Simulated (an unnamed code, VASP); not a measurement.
# One calculation of ZnSe, two programs

```
Zn Se
1.0
     0.00000    2.86635    2.86635
     2.86635    0.00000    2.86635
     2.86635    2.86635    0.00000
Zn Se
1 1
Direct
  0.00000 0.00000 0.00000
  0.25000 0.25000 0.25000
```

Alike in both runs: functional PBE; k mesh 10 × 10 × 10; occupations fermi-dirac, width 0.02 eV; no spin polarisation.

The unnamed code relaxed the structure, and its values are those at the end. VASP's run is a single point on that final structure, the one shown.

```csv
,VASP,unnamed code
version,VASP 6.6.1,unnamed code
potentials or method,"VASP PAW PBE potentials, release 64 (Zn, Se)","PAW with the unnamed code's default frozen-core files, scalar-relativistic"
plane-wave cutoff (eV),520,420
valence electrons in the cell,18,28
```

```csv
,VASP,unnamed code,unnamed code less VASP
pressure (GPa),0.2,0.0,-0.21
```

VASP's potentials hold 18 valence electrons a cell and the unnamed code's 28, so a difference there can come from the potentials and not from the codes.

Run times:

|  | unnamed code | VASP |
| --- | --- | --- |
| wall time | 6.3 s | not given |
| run on | 3 threads | 1 core |
| processor | Intel Xeon Platinum 8488C (Sapphire Rapids) | Intel Xeon Platinum 8259CL (Skylake/Cascade Lake) |
| launch command | `dft run input.yaml --threads 3 --pin off --max-ram 8192MiB --backend cpu --events-out ev --progress --plain --runs-dir out` | `mpirun -np 1 vasp_std > vasp.out` |

Each time is that of a single run on a host shared with other jobs, which can slow it. The unnamed code's time covers its whole relaxation, of 4 steps. The unnamed code was a development build. These times show the scale of the cost.
